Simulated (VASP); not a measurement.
A run of VASP 6.6.1:

The input INCAR:

```
ALGO     = Normal         # electronic algorithm
DIPOL    = 0.5 0.5 0.630
EDIFF    = 1E-6           # SCF threshold, eV
ENCUT    = 400            # plane-wave cutoff, eV
GGA      = PS             # functional
GGA_COMPAT= False        
IDIPOL   = 3            
ISIF     = 2              # what is computed and relaxed
ISMEAR   = 0              # smearing method
IVDW     = 13             # dispersion correction
LASPH    = True           # aspherical terms in the spheres
LCHARG   = True           # write CHGCAR
LDIPOL   = True         
LELF     = True           # ELF
LREAL    = False          # projectors in reciprocal space
LVACPOTAV= True         
LVHAR    = True         
LWAVE    = False          # write WAVECAR
NBANDS   = 20             # bands
NELM     = 120            # most SCF steps
NELMDL   = -8           
PREC     = Accurate       # precision mode
SIGMA    = 0.04           # smearing width, eV
```

Contents of KPOINTS:

```
k-points
0
Gamma
  12 12 1
```

The input POSCAR:

```
TeWSe
1.0
    3.4112732551      0.0000000000      0.0000000000
   -1.7056366275      2.9542492981      0.0000000000
    0.0000000000      0.0000000000     25.3200000000
Se W Te
1 1 1
Direct
    0.3333333333      0.6666666667      0.5633587325
    0.0000000000      0.0000000000      0.6267133913
    0.3333333333      0.6666666667      0.6998261143
```

Potentials or basis: VASP PAW PBE potentials, release 64 (Se, W_sv, Te).

Launch:

```console
$ cat potpaw_PBE.64/Se/POTCAR potpaw_PBE.64/W_sv/POTCAR potpaw_PBE.64/Te/POTCAR > POTCAR
$ mpirun -np 1 vasp_std > vasp.out
```

Hardware: 1 thread of Intel Xeon 8481C, with other jobs on the host.

**Question.** Estimate the wall time of this run.

**Answer.** Run time: 2.1 min on 1 thread of Intel Xeon 8481C (shared host), peak memory 0.34 GiB. Counts: scf iterations 26, k points 19.
